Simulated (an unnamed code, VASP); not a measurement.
# Two plane-wave programs on ZnSe

```
Zn Se
1.0
     0.00000    2.78366    2.78366
     2.78366    0.00000    2.78366
     2.78366    2.78366    0.00000
Zn Se
1 1
Direct
  0.00000 0.00000 0.00000
  0.25000 0.25000 0.25000
```

Alike in both runs: functional LDA; k mesh 8 × 8 × 8; occupations gaussian, width 0.02 eV; no spin polarisation.

The unnamed code relaxed the structure, and its values are those at the end. VASP's run is a single point on that final structure, the one shown.

```csv
,VASP,unnamed code
version,VASP 6.6.1,unnamed code
potentials or method,"VASP PAW LDA potentials, release 64 (Zn, Se), cutoff 500 eV","scalar-relativistic, plane waves, PAW"
valence electrons in the cell,18,28
```

|  | VASP | unnamed code | unnamed code less VASP |
| --- | --- | --- | --- |
| gap on the k mesh at the Fermi level (eV) | 1.29 | 1.25 | -0.044 |
| least direct gap on the mesh (eV) | 1.29 | 1.25 | -0.044 |
| pressure (GPa) | 0.4 | 0.0 | -0.37 |

LDA's correlation is that of Perdew and Zunger in VASP and of Perdew and Wang (1992) in the unnamed code. VASP's potentials hold 18 valence electrons a cell and the unnamed code's 28, so a difference there can come from the potentials and not from the codes.

Cost of the runs:

- unnamed code: 2.7 s of wall time on 8 threads of an Arm Neoverse V1, started by `dft run input.yaml --threads 8 --pin off --max-ram 22528MiB --backend cpu --events-out ev --progress --plain --runs-dir out`.

Each run was timed once on a shared host, so it is rough. The unnamed code's time covers its whole relaxation, of 5 steps. The unnamed code was a development build.
